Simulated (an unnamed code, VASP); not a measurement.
One calculation of GaN, two programs

```
Ga N
1.0
     3.18000    0.00000    0.00000
    -1.59000    2.75396    0.00000
     0.00000    0.00000    5.16600
Ga N
2 2
Direct
  0.33333 0.66667 0.94193
  0.66667 0.33333 0.50000
  0.33333 0.66667 0.37500
  0.66667 0.33333 0.87500
```

Alike in both runs: task single point; functional PBE; k mesh 12 × 12 × 6; occupations gaussian, width 0.05 eV; no spin polarisation.

```csv
,VASP,unnamed code
version,VASP 6.6.1,unnamed code
potentials or method,"VASP PAW PBE potentials, release 64 (Ga_d, N), cutoff 520 eV","scalar-relativistic, plane waves, PAW"
valence electrons in the cell,36,36
```

The unnamed code gave:

| Property | Result |
| --- | --- |
| gap on the k mesh at the Fermi level (eV) | 1.48 |
| least direct gap on the mesh (eV) | 1.48 |
| pressure (GPa) | 11.2 |
| traceless stress, the component that is largest in VASP (GPa) | -6.08 |
| rms of the force components (eV/Å) | 1.242 |

Problem. What did VASP give for the same quantities?

Solution. gap on the k mesh at the Fermi level (eV): 1.48; least direct gap on the mesh (eV): 1.48; pressure (GPa): 11.2; traceless stress, the component that is largest in VASP (GPa): -5.96; rms of the force components (eV/Å): 1.246.

Atom by atom the forces differ by 0.007 eV/Å (rms over components).

Cost of the runs:

- unnamed code: 3 s of wall time on 2 threads of an Intel Xeon Platinum 8488C (Sapphire Rapids), started by `dft run input.yaml --threads 2 --pin off --max-ram 5120MiB --backend cpu --events-out ev --progress --plain --runs-dir out`.

Each time is that of a single run on a host shared with other jobs, which can slow it. A time includes anything else that the run computed. The unnamed code was a development build. These times show the scale of the cost.
